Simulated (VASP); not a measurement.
LaH3:

```
CELL_PARAMETERS angstrom
-1.87707 1.87707 3.05586
1.87707 -1.87707 3.05586
1.87707 1.87707 -3.05586
ATOMIC_POSITIONS crystal
La 0.00000 0.00000 0.00000
H 0.75000 0.25000 0.50000
H 0.25000 0.75000 0.50000
H 0.50000 0.50000 0.00000
```

```yaml
Program: VASP 6.6.1
Task: relaxation of cell and atoms
Functional: LDA
Potentials_or_basis: VASP PAW LDA potentials, release 64 (La, H)
Cutoff: 500 eV
k_mesh: 7 × 7 × 8
Occupations: gaussian, width 0.1 eV
Spin: no spin polarisation
```

At the start: pressure -4.4 GPa; volume 10.77 Å³/atom.

**Question.** Where does the relaxation end?

**Answer.** Over 12 steps the energy falls by 11.6 meV/atom and the volume is 10.19 Å³/atom (-5.3 %); space group I4/mmm (No. 139, to 0.1 Å) before, Fm-3m (No. 225, to 0.1 Å).

The path:
```tsv
step	energy change (eV)	largest force (eV/Å)	pressure (GPa)	volume (Å³)
1	0.0000	0.0000	-4.44	43.07
2	-0.0326	0.0000	-1.01	41.23
3	-0.0342	0.0000	0.02	40.75
4	-0.0342	0.0000	0.13	40.70
5	-0.0348	0.0000	0.12	40.71
6	-0.0366	0.0000	0.12	40.71
7	-0.0399	0.0000	0.14	40.70
8	-0.0444	0.0000	0.25	40.66
9	-0.0437	0.0000	0.79	40.41
10	-0.0460	0.0000	0.43	40.58
11	-0.0389	0.0000	-2.20	41.82
12	-0.0463	0.0000	-0.03	40.78
```

Final structure:
```
CELL_PARAMETERS angstrom
-1.91903 1.91903 2.76816
1.91903 -1.91903 2.76816
1.91903 1.91903 -2.76816
ATOMIC_POSITIONS crystal
La 0.00000 0.00000 0.00000
H 0.75000 0.25000 0.50000
H 0.25000 0.75000 0.50000
H 0.50000 0.50000 0.00000
```

The LDA cell relaxation behind this (4 atoms in its input) needed 7.1 min of wall time on one MPI rank of Intel Xeon 8481C. The command was `mpirun -np 1 vasp_std > vasp.out`. The host was shared, so the time is rough.
